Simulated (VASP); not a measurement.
Crystal: CdS.

```
Cd S
1.0
     4.28592    0.00000    0.00000
    -2.14296    3.71171    0.00000
     0.00000    0.00000    6.55114
Cd S
2 2
Direct
  0.33333 0.66667 0.00016
  0.66667 0.33333 0.50016
  0.33333 0.66667 0.37684
  0.66667 0.33333 0.87684
```

This cell differs from its parent crystal: strained cell.

```yaml
Program: VASP 6.6.1
Task: relaxation of the atoms
Functional: PBEsol
Potentials_or_basis: VASP PAW PBE potentials, release 64 (Cd, S)
Cutoff: 450 eV
k_mesh: 6 × 6 × 4
Occupations: gaussian, width 0.02 eV
Spin: no spin polarisation
```

At the start: pressure -2.3 GPa; volume 26.05 Å³/atom.

Question: Where does the relaxation end?

Answer: Over 3 steps the energy falls by 9.6 meV/atom at a fixed cell; space group P6_3mc (No. 186, to 0.1 Å) before and after.

Step by step:
```csv
step,energy change (eV),largest force (eV/Å),pressure (GPa)
1,0.0000,0.4551,-2.30
2,-0.0289,0.2095,-2.58
3,-0.0382,0.0011,-2.77
```

Final structure:
```
Cd S
1.0
     4.28592    0.00000    0.00000
    -2.14296    3.71171    0.00000
     0.00000    0.00000    6.55114
Cd S
2 2
Direct
  0.33333 0.66667 0.99329
  0.66667 0.33333 0.49329
  0.33333 0.66667 0.38371
  0.66667 0.33333 0.88371
```

Caveat: the cell differs from its parent crystal (strained cell); the PAW data sets were made with another functional, which shifts forces and pressure a little.

The PBEsol relaxation behind this (4 atoms in its input) took 72 s of wall time on one MPI rank of AMD EPYC 9755. The command was `mpirun -np 1 vasp_std > vasp.out`. The host was shared with other jobs.
